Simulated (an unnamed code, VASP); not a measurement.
## ScAl3: VASP beside the unnamed code

```xyz
4
Lattice="4.0867 0.2554 0.2554 0.2554 4.0867 0.2554 0.2554 0.2554 4.0867" Properties=species:S:1:pos:R:3 pbc="T T T"
Sc    0.0000    0.0000    0.0000
Al    2.1710    0.2554    2.1710
Al    0.2554    2.1710    2.1710
Al    2.1710    2.1710    0.2554
```

Alike in both runs: task single point; functional PBEsol; k mesh 14 × 14 × 14; occupations gaussian, width 0.15 eV; no spin polarisation.

|  | VASP | unnamed code |
| --- | --- | --- |
| version | VASP 6.6.1 | unnamed code |
| potentials or method | VASP PAW PBE potentials, release 64 (Sc_sv, Al) | scalar-relativistic, plane waves, PAW |
| plane-wave cutoff (eV) | 520 | 420 |
| valence electrons in the cell | 20 | 20 |

The unnamed code gave:

```
gap on the k mesh at the Fermi level (eV)                     : none
pressure (GPa)                                                : 5.0
traceless stress, the component that is largest in VASP (GPa) : -9.66
```

Task: Estimate VASP's values.

Result: gap on the k mesh at the Fermi level (eV): none; pressure (GPa): 5.1; traceless stress, the component that is largest in VASP (GPa): -9.71.

VASP's potentials were made for PBE, not for PBEsol. A gap of «none» marks a metal or a gap that the smearing closes.

How long it took:

|  | VASP | unnamed code |
| --- | --- | --- |
| wall time | not given | 12 s |
| run on | 1 core | 1 thread |
| processor | Intel Xeon Platinum 8375C (Ice Lake) | Arm Neoverse V2 |
| launch command | `mpirun -np 1 vasp_std > vasp.out` | `dft run input.yaml --threads 1 --pin off --max-ram 2560MiB --backend cpu --events-out ev --progress --plain --runs-dir out` |

Each time is that of a single run on a shared host, so it is rough. A time includes anything else that the run computed. The unnamed code was a development build. These times show the scale of the cost.
